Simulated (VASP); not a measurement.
Wanted: the native input for a VASP 6.6.1 run.

```
Task                   : single point
Functional             : PBE
Potentials or basis    : VASP PAW PBE potentials, release 64 (Ni, Se, F)
Cutoff                 : 600 eV
k mesh                 : 3 × 3 × 2
Occupations            : gaussian, width 0.15 eV
Spin                   : collinear spin, ferromagnetic start
Starting moments       : [2.0, 2.0, 0.0, 0.0, 0.0] μB
Dipole correction      : no
Further INCAR settings : ALGO = Normal; EDIFF = 1e-06; NBANDS = 32
```

The structure of Ni2SeF2 lies in POSCAR:

```
Ni2SeF2
1.0
    3.5802886812      0.0000000000      0.0000000000
    0.0000000000      3.5802886812      0.0000000000
    0.0000000000      0.0000000000      6.7676608413
Ni Se F
2 1 2
Direct
    0.0000000000      0.0000000000      0.3255861048
    0.0000000000      0.0000000000      0.6744138952
    0.0000000000      0.0000000000      0.0000000000
    0.0000000000      0.5000000000      0.5000000000
    0.5000000000      0.0000000000      0.5000000000
```

The cell was generated, and may not be a known phase.

These files were run (other wordings do the same):

INCAR

```
PREC = Accurate
ENCUT = 600
EDIFF = 1E-6
ISMEAR = 0
SIGMA = 0.15
LREAL = False
LASPH = True
NELM = 200
ALGO = Normal
ISIF = 2
LWAVE = False
LCHARG = False
ISPIN = 2
MAGMOM = 2 2 0 0 0
LORBIT = 11
LMAXMIX = 4
GGA = PE
NBANDS = 32
GGA_COMPAT = False
```

KPOINTS

```
regular mesh
0
Gamma
  3 3 2
```

Potentials or basis: VASP PAW PBE potentials, release 64 (Ni, Se, F).

Command:

```console
$ cat potpaw_PBE.64/Ni/POTCAR potpaw_PBE.64/Se/POTCAR potpaw_PBE.64/F/POTCAR > POTCAR
$ mpirun -np 1 vasp_std > vasp.out
```

It gave:

```
Pressure                                              : 0.2 GPa
Largest force                                         : 0.023 eV/Å
Net moment                                            : 2.67 μB per cell
Site moments                                          : Ni +1.18; Se +0.01; F +0.10 μB
Valence electrons inside the program's atomic spheres : Ni 8.96; Se 3.78; F 6.05
```

Caveat: the k points lie up to 0.58 Å⁻¹ apart.

Wall time 56 s on 1 thread of Intel Xeon 8481C, with other jobs on the host, peak memory 0.26 GiB.
